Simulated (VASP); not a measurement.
Write the native input for VASP 6.6.1 that does the following.

| Quantity | Value |
| --- | --- |
| Task | single point |
| Functional | PBE |
| Dispersion | D3(BJ) |
| Potentials or basis | VASP PAW PBE potentials, release 64 (Ga_d, P, H) |
| Cutoff | 400 eV |
| k mesh | 9 × 9 × 1 |
| Occupations | gaussian, width 0.02 eV |
| Spin | no spin polarisation |
| Dipole correction | yes |
| Further INCAR settings | ALGO = Normal; EDIFF = 1e-06; NBANDS = 18; NELMDL = -8 |

The structure of GaPH2 lies in POSCAR:

```
GaPH2
1.0
    3.7230000000      0.0000000000      0.0000000000
   -1.8615000000      3.2242125783      0.0000000000
    0.0000000000      0.0000000000     32.0000000000
Ga P H
1 1 2
Direct
    0.3333333333      0.6666666667      0.5131332481
    0.6666666667      0.3333333333      0.4867726990
    0.3333333333      0.6666666667      0.5655702366
    0.6666666667      0.3333333333      0.4388827366
```

The input as run:

INCAR

```
ALGO = Normal
DIPOL = 0.5 0.5 0.501
EDIFF = 1E-6
ENCUT = 400
GGA = PE
GGA_COMPAT = False
IDIPOL = 3
ISIF = 2
ISMEAR = 0
IVDW = 12
LASPH = True
LCHARG = False
LDIPOL = True
LREAL = False
LWAVE = False
NBANDS = 18
NELM = 120
NELMDL = -8
PREC = Accurate
SIGMA = 0.02
```

KPOINTS

```
k-points
0
Gamma
  9 9 1
```

Potentials or basis: VASP PAW PBE potentials, release 64 (Ga_d, P, H).

Command:

```sh
$ cat potpaw_PBE.64/Ga_d/POTCAR potpaw_PBE.64/P/POTCAR potpaw_PBE.64/H/POTCAR > POTCAR
$ mpirun -np 1 vasp_std > vasp.out
```

Results of the run:

The largest force is 1.740 eV/Å. The band gap on the k mesh is 2.90 eV and the dispersion energy per atom is -0.097 eV.

Wall time 63 s on 1 thread of Intel(R) Xeon(R) 6975P-C (Granite Rapids), with other jobs on the host, peak memory 0.37 GiB.
